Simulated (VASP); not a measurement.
# Sn3Se (R-3m) in VASP: a series of runs

Sn3Se is run at these levels: PBE; tasks: single point.

Program: VASP 6.6.1. These are calculated values, not measurements. Logs are shortened: lines on timing, memory, paths and dates and some standing lists are left out, and cuts for length are marked.

## 1. The cell of the first run

Symmetry: R-3m, No. 166, trigonal system. Conventional cell: a = 5.632 Å, b = 5.632 Å, c = 11.726 Å, α = 90.00°, β = 90.00°, γ = 120.00°. Within 3.7 Å of Sn (site symmetry 2/m) lie 4 Sn at 2.82 Å and 2 Se at 2.82 Å. Within 3.7 Å of Se (site symmetry -3m) lie 6 Sn at 2.82 Å.

## 2. Single point, PBE

INCAR

```
  PREC = Accurate
  ENCUT = 520
  EDIFF = 1E-6
  ISMEAR = 0
  SIGMA = 0.15
  LREAL = F
  LASPH = T
  NELM = 100
  ALGO = Normal
  ISIF = 2
  LWAVE = F
  LCHARG = F
  GGA = PE
  NBANDS = 32
```

KPOINTS

```
Automatic mesh
0
Gamma
  12 12 12
```

POSCAR

```
Sn3Se
1.0
    4.9114196955      0.9291875100      0.9291875100
    0.9291875100      4.9114196955      0.9291875100
    0.9291875100      0.9291875100      4.9114196955
Sn Se
3 1
Direct
    0.0000000000      0.5000000000      0.5000000000
    0.5000000000      0.0000000000      0.5000000000
    0.5000000000      0.5000000000      0.0000000000
    0.0000000000      0.0000000000      0.0000000000
```

Potentials or basis: VASP PAW PBE potentials, release 64 (Sn_d, Se).

Started as:

```console
> cat potpaw_PBE.64/Sn_d/POTCAR potpaw_PBE.64/Se/POTCAR > POTCAR
> mpirun -np 1 vasp_std > vasp.out
```

OUTCAR:

```text
PREC = Accurate
   ENCUT = 520
   EDIFF = 1E-6
   ISMEAR = 0
   LREAL = F
   LASPH = T
   NELM = 100
   ISIF = 2
   GGA = PE

 ion  position               nearest neighbor table
   1  0.000  0.500  0.500-   3 2.82   4 2.82   2 2.82   4 2.82   2 2.82   3 2.82
   2  0.500  0.000  0.500-   3 2.82   4 2.82   1 2.82   3 2.82   1 2.82   4 2.82
   3  0.500  0.500  0.000-   1 2.82   2 2.82   2 2.82   4 2.82   1 2.82   4 2.82
   4  0.000  0.000  0.000-   1 2.82   2 2.82   1 2.82   3 2.82   2 2.82   3 2.82

  LATTYP: Found a trigonal (rhomboedric) cell.
 ALAT       =     5.0841737070
 COS(alpha) =     0.3865030675

  Lattice vectors:

 A1 = (   4.9114196955,   0.9291875100,   0.9291875100)
 A2 = (   0.9291875100,   4.9114196955,   0.9291875100)
 A3 = (   0.9291875100,   0.9291875100,   4.9114196955)

Analysis of symmetry for initial positions (statically):
=====================================================================
 Subroutine PRICEL returns:
 Original cell was already a primitive cell.

 Routine SETGRP: Setting up the symmetry group for a
 trigonal (rhombohedral) supercell.

 Subroutine GETGRP returns: Found 12 space group operations
 (whereof 12 operations were pure point group operations)
 out of a pool of 12 trial point group operations.

The static configuration has the point symmetry D_3d.

Analysis of symmetry for dynamics (positions and initial velocities):
=====================================================================
 Subroutine PRICEL returns:
 Original cell was already a primitive cell.

 Routine SETGRP: Setting up the symmetry group for a
 trigonal (rhombohedral) supercell.

 Subroutine GETGRP returns: Found 12 space group operations
 (whereof 12 operations were pure point group operations)
 out of a pool of 12 trial point group operations.

The dynamic configuration has the point symmetry D_3d.

 Subroutine INISYM returns: Found 12 space group operations
 (whereof 12 operations are pure point group operations),
 and found     1 'primitive' translations

----------------------------------------------------------------------------------------

                                     Primitive cell

  volume of cell :     107.3566

  direct lattice vectors                    reciprocal lattice vectors
     4.911419696  0.929187510  0.929187510     0.216648618 -0.034466826 -0.034466826
     0.929187510  4.911419696  0.929187510    -0.034466826  0.216648618 -0.034466826
     0.929187510  0.929187510  4.911419696    -0.034466826 -0.034466826  0.216648618

  length of vectors
     5.084173707  5.084173707  5.084173707     0.222064287  0.222064287  0.222064287

  position of ions in fractional coordinates (direct lattice)
     1.000000000  0.500000000  0.500000000
     0.500000000  1.000000000  0.500000000
     0.500000000  0.500000000  0.000000000
     0.000000000  0.000000000  0.000000000

  ion indices of the primitive-cell ions
   primitive index   ion index
                 1           1
                 2           2
                 3           3
                 4           4

----------------------------------------------------------------------------------------

 KPOINTS: Automatic mesh

Automatic generation of k-mesh.
 Grid dimensions read from file:
 generate k-points for:   12   12   12

 Generating k-lattice:

  Cartesian coordinates                     Fractional coordinates (reciprocal lattice)
     0.018054051 -0.002872235 -0.002872235     0.083333333  0.000000000  0.000000000
    -0.002872235  0.018054051 -0.002872235     0.000000000  0.083333333  0.000000000
    -0.002872235 -0.002872235  0.018054051     0.000000000  0.000000000  0.083333333

  Length of vectors
     0.018505357  0.018505357  0.018505357

  Shift w.r.t. Gamma in fractional coordinates (k-lattice)
     0.000000000  0.000000000  0.000000000

 Subroutine IBZKPT returns following result:
 ===========================================

 Found    189 irreducible k-points:

 Following reciprocal coordinates:
            Coordinates               Weight
  0.000000  0.000000  0.000000      1.000000
  0.083333  0.000000  0.000000      6.000000
  0.166667 -0.000000 -0.000000      6.000000
  0.250000 -0.000000  0.000000      6.000000
  0.333333 -0.000000 -0.000000      6.000000
  0.416667  0.000000  0.000000      6.000000
[... 16 lines left out ...]
  0.500000  0.166667  0.000000     12.000000
 -0.416667  0.166667 -0.000000     12.000000
 [... further k-points ...]
   k-points           NKPTS =    189   k-points in BZ     NKDIM =    189   number of bands    NBANDS=     32
   number of dos      NEDOS =    301   number of ions     NIONS =      4
   total plane-waves  NPLWV =  64000
   dimension x,y,z NGX =    40 NGY =   40 NGZ =   40
   dimension x,y,z NGXF=    80 NGYF=   80 NGZF=   80
   ions per type =               3   1
   NGX,Y,Z   is equivalent  to a cutoff of  13.08, 13.08, 13.08 a.u.
   NGXF,Y,Z  is equivalent  to a cutoff of  26.16, 26.16, 26.16 a.u.
[... 30 lines left out ...]
     AMIX_MAG =   1.60;   BMIX_MAG =  1.00
  volume/ion in A,a.u.               =      26.84       181.12
  Fermi-wavevector in a.u.,A,eV,Ry     =   1.251831  2.365618 21.321428  1.567081
  Thomas-Fermi vector in A             =   2.385760
   LORBIT       =      0    0 simple, 1 ext, 2 COOP (PROOUT), +10 PAW based schemes
   GGA     = PE    functional components
   LHFCALC =     F    Hartree Fock is set to
   AEXX    =    0.0000 exact exchange contribution
   IVDW    =     0    specifies the selected vdW correction
   LEPSILON=     F    determine dielectric tensor
   LRPA    =     F    only Hartree local field effects (RPA)
 non-spin polarized calculation
 Gauss-broadening in eV      SIGMA  =   0.15
  energy-cutoff  :      520.00
  volume of cell :      107.36
 maximum number of plane-waves:      2937
 NGX is ok and might be reduce to    40

 number of electron      48.0000025 magnetization

 Free energy of the ion-electron system (eV)
  ---------------------------------------------------
  ext. energy  EPLUGINS =         0.00000000
  ---------------------------------------------------
  free energy    TOTEN  =       -12.40786992 eV

  energy without entropy =      -12.39036142  energy(sigma->0) =      -12.39911567

 E-fermi :   7.0232     XC(G=0):  -9.8564

 val. band max:        7.0196326860   @ k =   0.0000   0.0000   0.0000
 cond. band min:       7.0244295911   @ k =   0.4167   0.0833   0.0000
 fundamental gap:      0.0047969051
 Fermi energy:         7.0232063108

 k-point     1 :       0.0000    0.0000    0.0000
  band No.  band energies     occupation
      1     -15.2391      2.00000
      2     -15.1446      2.00000
      3     -15.1446      2.00000
      4     -14.9168      2.00000
      5     -14.9058      2.00000
      6     -14.8042      2.00000
[... 24 lines left out ...]
     31      11.3091      0.00000
     32      11.3091      0.00000

 k-point     2 :       0.0833    0.0000    0.0000
  band No.  band energies     occupation
      1     -15.2292      2.00000
      2     -15.1417      2.00000
      3     -15.1326      2.00000
      4     -14.9124      2.00000
      5     -14.9017      2.00000
      6     -14.8036      2.00000
[... 24 lines left out ...]
     31      11.5228      0.00000
     32      11.5624      0.00000

 k-point     3 :       0.1667   -0.0000   -0.0000
  band No.  band energies     occupation
      1     -15.2028      2.00000
      2     -15.1313      2.00000
      3     -15.0974      2.00000
      4     -14.8996      2.00000
      5     -14.8897      2.00000
      6     -14.8013      2.00000
[... 24 lines left out ...]
     31      12.1607      0.00000
     32      12.1975      0.00000

 k-point     4 :       0.2500   -0.0000    0.0000
  band No.  band energies     occupation
      1     -15.1729      2.00000
      2     -15.1041      2.00000
      3     -15.0412      2.00000
      4     -14.8810      2.00000
      5     -14.8703      2.00000
      6     -14.7959      2.00000
[... 654 lines left out ...]
     31      13.5151      0.00000
     32      13.7107      0.00000

 k-point    23 :       0.5000    0.1667    0.0000
  band No.  band energies     occupation
      1     -15.1072      2.00000
      2     -15.0042      2.00000
      3     -14.8797      2.00000
      4     -14.8336      2.00000
      5     -14.8021      2.00000
      6     -14.7766      2.00000
[... 24 lines left out ...]
     31      13.1756      0.00000
     32      13.8072      0.00000

 k-point    24 :      -0.4167    0.1667   -0.0000
  band No.  band energies     occupation
      1     -15.1053      2.00000
      2     -14.9596      2.00000
      3     -14.8477      2.00000
      4     -14.8457      2.00000
      5     -14.8292      2.00000
      6     -14.7911      2.00000
[... 24 lines left out ...]
     31      12.3623      0.00000
     32      13.7245      0.00000

 [... further k-points ...]

------------------------ aborting loop because EDIFF is reached ----------------------------------------

  FORCE on cell =-STRESS in cart. coord.  units (eV):
  Direction    XX          YY          ZZ          XY          YZ          ZX
  --------------------------------------------------------------------------------------
  -------------------------------------------------------------------------------------
  Total       11.3557297     11.3557297     11.3557297     -6.1010111     -6.1010111     -6.1010111
  in kB      169.4716164    169.4716164    169.4716164    -91.0507953    -91.0507953    -91.0507953
  external PRESSURE =     169.4716164 kB  Pullay stress =       0.0000000 kB

 VOLUME and BASIS-vectors are now :
 -----------------------------------------------------------------------------
  energy-cutoff  :      520.00
  volume of cell :      107.36
      direct lattice vectors                 reciprocal lattice vectors
     4.911419696  0.929187510  0.929187510     0.216648618 -0.034466826 -0.034466826
     0.929187510  4.911419696  0.929187510    -0.034466826  0.216648618 -0.034466826
     0.929187510  0.929187510  4.911419696    -0.034466826 -0.034466826  0.216648618

 POSITION                                       TOTAL-FORCE (eV/Angst)
 -----------------------------------------------------------------------------------
      0.92919      2.92030      2.92030        -0.000000     -0.000000     -0.000000
      2.92030      0.92919      2.92030        -0.000000      0.000000      0.000000
      2.92030      2.92030      0.92919         0.000000     -0.000000     -0.000000
      0.00000      0.00000      0.00000         0.000000      0.000000      0.000000
 -----------------------------------------------------------------------------------
    total drift:                               -0.000000     -0.000000     -0.000000

  FREE ENERGIE OF THE ION-ELECTRON SYSTEM (eV)
  ---------------------------------------------------
  free  energy   TOTEN  =       -12.4078699181 eV

  energy  without entropy=      -12.3903614167  energy(sigma->0) =      -12.39911567
```

It took 5.8 min on 1 thread of AMD EPYC 9R45 (Zen 5), shared host; peak memory 0.6 GiB.

What came out:

* Free energy: -12.4079 eV
* Pressure: 16.9 GPa
* Band gap on the k mesh: zero (bands 24 and 25 overlap by 1.01 eV)

Levels at points of the mesh, in eV from the Fermi level:
| k point | band 20 | band 21 | band 22 | band 23 | band 24 | band 25 | band 26 | band 27 | band 28 | band 29 |
| --- | --- | --- | --- | --- | --- | --- | --- | --- | --- | --- |
| (0.00, 0.00, 0.00) | -4.86 | -4.57 | -4.57 | -2.61 | 0.00 | 1.27 | 1.27 | 3.15 | 3.90 | 3.90 |
| (0.50, 0.00, 0.00) | -2.68 | -1.96 | -1.69 | -1.44 | -0.69 | -0.19 | 0.09 | 0.59 | 3.09 | 3.48 |
| (0.50, 0.50, 0.00) | -3.50 | -2.57 | -1.66 | -1.59 | -1.34 | 0.81 | 1.37 | 2.87 | 2.92 | 3.62 |
| (0.50, 0.50, 0.50) | -5.26 | -5.12 | -4.98 | -4.98 | -0.02 | 2.88 | 2.88 | 4.17 | 4.17 | 5.88 |

Caveat: the cell stands under pressure; spin-orbit coupling is left out, which moves the levels of the heavy elements.

## 3. Single point, PBE

INCAR

```
ALGO = Normal
EDIFF = 1E-7
ENCUT = 520
GGA = PE
ISIF = 2
ISMEAR = 0
LASPH = T
LCHARG = T
LELF = T
LREAL = F
LVHAR = T
LWAVE = F
NBANDS = 32
NELM = 80
PREC = Accurate
SIGMA = 0.15
```

KPOINTS

```
k-points
0
Gamma
  12 12 12
```

POSCAR

```
Sn3Se
1.0
    4.7554862983     -0.1136123006     -0.1136123006
   -0.1136123006      4.7554862983     -0.1136123006
   -0.1136123006     -0.1136123006      4.7554862983
Sn Se
3 1
Direct
    0.0000000000      0.5000000000      0.5000000000
    0.5000000000      0.0000000000      0.5000000000
    0.5000000000      0.5000000000      0.0000000000
    0.0000000000      0.0000000000      0.0000000000
```

Potentials or basis: VASP PAW PBE potentials, release 64 (Sn_d, Se).

Started as:

```console
> cat potpaw_PBE.64/Sn_d/POTCAR potpaw_PBE.64/Se/POTCAR > POTCAR
> mpirun -np 1 vasp_std > vasp.out
```

Wall time 4.4 min (1 thread of AMD EPYC 9R45 (Zen 5), shared host); peak memory 0.56 GiB.

The run converged. Its results:

| Item | Value |
| --- | --- |
| Free energy | -14.8333 eV |
| Pressure | 0.0 GPa |
| Band gap on the k mesh | zero (bands 24 and 25 overlap by 2.19 eV) |

Stress tensor (GPa, compression positive):
```
0.04 0.32 0.32
0.32 0.04 0.32
0.32 0.32 0.04
```

Levels at points of the mesh, in eV from the Fermi level:
| k point | band 20 | band 21 | band 22 | band 23 | band 24 | band 25 | band 26 | band 27 | band 28 | band 29 |
| --- | --- | --- | --- | --- | --- | --- | --- | --- | --- | --- |
| (0.00, 0.00, 0.00) | -4.38 | -4.22 | -4.22 | -0.37 | -0.37 | 0.60 | 1.66 | 2.71 | 2.71 | 4.12 |
| (0.50, 0.00, 0.00) | -3.37 | -2.92 | -1.95 | -1.84 | -1.51 | -0.07 | 1.79 | 1.84 | 2.12 | 2.60 |
| (0.50, 0.50, 0.00) | -2.63 | -2.34 | -1.99 | -1.99 | -0.77 | -0.06 | 0.22 | 0.49 | 2.85 | 3.47 |
| (0.50, 0.50, 0.50) | -5.20 | -5.20 | -5.15 | -4.63 | 1.75 | 1.75 | 2.36 | 5.51 | 5.51 | 6.11 |

Caveat: spin-orbit coupling is left out, which moves the levels of the heavy elements.

## 4. Single point, PBE

INCAR

```
SYSTEM = Sn3Se
ALGO = Normal
EDIFF = 1E-6
ENCUT = 520
GGA = PE
ISIF = 2
ISMEAR = 0
LASPH = .TRUE.
LCHARG = .FALSE.
LREAL = .FALSE.
LWAVE = .FALSE.
NBANDS = 32
NELM = 80
PREC = Accurate
SIGMA = 0.15
```

KPOINTS

```
k-points
0
G
  12 12 12
  0 0 0
```

POSCAR

```
Sn3Se
1.0
    5.0296560833      1.2574140208      1.2574140208
    1.2574140208      5.0296560833      1.2574140208
    1.2574140208      1.2574140208      5.0296560833
Sn Se
3 1
Direct
    0.0000000000      0.5000000000      0.5000000000
    0.5000000000      0.0000000000      0.5000000000
    0.5000000000      0.5000000000      0.0000000000
    0.0000000000      0.0000000000      0.0000000000
```

Started as:

```console
> cat potpaw_PBE.64/Sn_d/POTCAR potpaw_PBE.64/Se/POTCAR > POTCAR
> mpirun -np 1 vasp_std > vasp.out
```

It took 4.7 min on 1 thread of Intel Xeon 6975P-C (Granite Rapids), shared host; peak memory 0.63 GiB.

It converged, with:

- Free energy: -9.6890 eV
- Pressure: 31.7 GPa
- Band gap on the k mesh: zero (bands 24 and 25 overlap by 0.67 eV)

Stress tensor (GPa, compression positive):
```
 31.70 -16.37 -16.37
-16.37  31.70 -16.37
-16.37 -16.37  31.70
```

Levels at points of the mesh, in eV from the Fermi level:
```
           k point  band 20  band 21  band 22  band 23  band 24  band 25  band 26  band 27  band 28  band 29
(0.00, 0.00, 0.00)    -5.63    -4.41    -4.41    -3.93    -0.32     1.82     1.82     2.08     4.49     4.49
(0.50, 0.00, 0.00)    -3.32    -1.85    -1.72    -1.46    -0.78    -0.03     0.58     0.69     3.60     3.98
(0.50, 0.50, 0.50)    -5.73    -5.52    -4.60    -4.60    -0.34     2.84     2.84     4.71     4.71     5.63
(0.50, 0.50, 0.00)    -3.85    -2.70    -1.65    -1.59    -0.83     0.76     0.98     2.81     3.72     3.79
```

Caveat: the cell stands under pressure; semilocal functionals underestimate gaps, and a narrow one can read as zero; spin-orbit coupling is left out, which moves the levels of the heavy elements.

## 5. Single point, PBE

INCAR

```
SYSTEM = Sn3Se
PREC = Accurate
ENCUT = 520
EDIFF = 1E-6
ISMEAR = 0
SIGMA = 0.15
LREAL = .FALSE.
LASPH = .TRUE.
NELM = 80
ALGO = Normal
ISIF = 2
LWAVE = .FALSE.
LCHARG = .TRUE.
GGA = PE
LELF = .TRUE.
LVHAR = .TRUE.
NBANDS = 32
```

KPOINTS

```
Automatic mesh
0
G
  12 12 12
  0 0 0
```

POSCAR

```
Sn3Se
1.0
    4.8125080818     -0.5149916397     -0.5149916397
   -0.5149916397      4.8125080818     -0.5149916397
   -0.5149916397     -0.5149916397      4.8125080818
Sn Se
3 1
Direct
    0.0000000000      0.5000000000      0.5000000000
    0.5000000000      0.0000000000      0.5000000000
    0.5000000000      0.5000000000      0.0000000000
    0.0000000000      0.0000000000      0.0000000000
```

Started as:

```console
> cat potpaw_PBE.64/Sn_d/POTCAR potpaw_PBE.64/Se/POTCAR > POTCAR
> mpirun -np 1 vasp_std > vasp.out
```

Run time: 2.7 min. Hardware: 1 thread of Intel Xeon 6975P-C (Granite Rapids), shared host; peak memory 0.59 GiB.

The run converged. Its results:

```yaml
Free_energy: -14.7947 eV
Pressure: 1.7 GPa
Band_gap_on_the_k_mesh: zero (bands 24 and 25 overlap by 1.27 eV)
```

Stress tensor (GPa, compression positive):
```
 1.67 -1.56 -1.56
-1.56  1.67 -1.56
-1.56 -1.56  1.67
```

Levels at points of the mesh, in eV from the Fermi level:
```csv
k point,band 20,band 21,band 22,band 23,band 24,band 25,band 26,band 27,band 28,band 29
"(0.00, 0.00, 0.00)",-4.51,-3.95,-3.95,-1.68,-1.68,-0.29,3.25,3.31,3.65,3.65
"(0.50, 0.00, 0.00)",-3.81,-2.45,-1.54,-1.46,-0.12,0.83,1.35,1.66,1.79,1.95
"(0.50, 0.50, 0.00)",-3.45,-2.66,-2.05,-1.70,-0.94,-0.28,2.13,2.14,2.90,3.90
"(0.50, 0.50, 0.50)",-5.27,-5.27,-3.95,-3.60,0.59,0.59,3.71,5.10,5.10,5.54
```

Caveat: spin-orbit coupling is left out, which moves the levels of the heavy elements.

## 6. Summary

| cell | gap on the mesh (eV) | pressure (GPa) |
| --- | --- | --- |
| a = 5.084 Å, angles 67.3°, 4 atoms | none | 16.9 |
| a = 4.758 Å, angles 92.7°, 4 atoms | none | 0.0 |
| a = 5.335 Å, angles 60.0°, 4 atoms | none | 31.7 |
| a = 4.867 Å, angles 101.4°, 4 atoms | none | 1.7 |

Alike in all rows: task single point; level PBE; potentials or basis VASP PAW PBE potentials, release 64 (Sn_d, Se); no spin polarisation; k mesh 12 × 12 × 12; cutoff (eV) 520; smearing gaussian 0.15 eV.

Caveats: spin-orbit coupling is left out, which moves the levels of the heavy elements; the cell stands under pressure (at least some runs); semilocal functionals underestimate gaps, and a narrow one can read as zero (at least some runs).

Total energies depend on the potentials used, so only differences within one code and one set of settings carry meaning.
